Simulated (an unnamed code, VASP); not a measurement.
**GaN: VASP beside the unnamed code**

File INCAR:

```
  ALGO = Normal
  EDIFF = 1E-7
  ENCUT = 520
  GGA = PE
  ISIF = 2
  ISMEAR = 0
  LASPH = True
  LCHARG = False
  LREAL = False
  LWAVE = False
  NBANDS = 66
  NELM = 60
  PREC = Accurate
  SIGMA = 0.05
```

File KPOINTS:

```
k-points
0
Gamma
  13 13 3
```

File POSCAR:

```
GaN
1.0
    2.1341311777     -2.1341311777      0.0000000000
    2.1341311777      0.0000000000     -2.1341311777
    9.4025501144      9.4025501144      9.4025501144
Ga N
6 6
Direct
    1.0000000000      0.0000000000      0.3404604844
    0.3333333333      0.3333333333      0.1891447136
    0.6666666667      0.6666666667      0.4917762552
    1.0000000000      1.0000000000      0.7944077969
    0.3333333333      0.3333333333      0.6430920261
    0.6666666667      0.6666666667      0.0378289427
    0.6666666667      0.6666666667      0.2648025990
    0.0000000000      0.0000000000      0.1134868281
    0.3333333333      0.3333333333      0.4161183698
    0.6666666667      0.6666666667      0.7187499115
    1.0000000000      1.0000000000      0.5674341407
    0.3333333333      0.3333333333      0.8700656823
```

Input for the unnamed code:

```yaml
crystal:
  lattice:
    - [2.1341311777, -2.1341311777, 0.0]
    - [2.1341311777, 0.0, -2.1341311777]
    - [9.4025501144, 9.4025501144, 9.4025501144]
  atoms:
    - { symbol: Ga, position: [1.0, 0.0, 0.3404604844] }
    - { symbol: Ga, position: [0.3333333333, 0.3333333333, 0.1891447136] }
    - { symbol: Ga, position: [0.6666666667, 0.6666666667, 0.4917762552] }
    - { symbol: Ga, position: [1.0, 1.0, 0.7944077969] }
    - { symbol: Ga, position: [0.3333333333, 0.3333333333, 0.6430920261] }
    - { symbol: Ga, position: [0.6666666667, 0.6666666667, 0.0378289427] }
    - { symbol: "N", position: [0.6666666667, 0.6666666667, 0.264802599] }
    - { symbol: "N", position: [0.0, 0.0, 0.1134868281] }
    - { symbol: "N", position: [0.3333333333, 0.3333333333, 0.4161183698] }
    - { symbol: "N", position: [0.6666666667, 0.6666666667, 0.7187499115] }
    - { symbol: "N", position: [1.0, 1.0, 0.5674341407] }
    - { symbol: "N", position: [0.3333333333, 0.3333333333, 0.8700656823] }
basis:
  ecutwfc: 420
kpoints:
  mp_grid: { grid: [13, 13, 3] }
hamiltonian:
  xc: pbe
scf:
  occupations: { method: gaussian, width: 0.05 }
output:
  forces: true
  stress: true
  eigenvalues: true
```

Alike in both runs: task single point; functional PBE; k mesh 13 × 13 × 3; occupations gaussian, width 0.05 eV; no spin polarisation.

|  | VASP | unnamed code |
| --- | --- | --- |
| version | VASP 6.6.1 | unnamed code |
| potentials or method | VASP PAW PBE potentials, release 64 (Ga_d, N), cutoff 520 eV | scalar-relativistic, plane waves, PAW |
| valence electrons in the cell | 108 | 108 |

The unnamed code gave:

| Item | Value |
| --- | --- |
| gap on the k mesh at the Fermi level (eV) | none |
| pressure (GPa) | -0.2 |
| traceless stress, the component that is largest in VASP (GPa) | -2.19 |
| rms of the force components (eV/Å) | 0.489 |

Estimate VASP's values.

gap on the k mesh at the Fermi level (eV): none; pressure (GPa): 0.4; traceless stress, the component that is largest in VASP (GPa): -2.19; rms of the force components (eV/Å): 0.491.

Atom by atom the forces differ by 0.011 eV/Å (rms over components). A gap of «none» marks a metal or a gap that the smearing closes.

Time and hardware:

|  | VASP | unnamed code |
| --- | --- | --- |
| wall time | not given | 32 s |
| run on | 1 core | 2 threads |
| processor | AMD EPYC 7571 | Arm Neoverse V1 |
| launch command | `mpirun -np 1 vasp_std > vasp.out` | `dft run input.yaml --threads 2 --pin off --max-ram 5120MiB --backend cpu --events-out ev --progress --plain --runs-dir out` |

Each time is that of a single run on a host shared with other jobs, which can slow it. A time includes anything else that the run computed. The unnamed code was a development build.
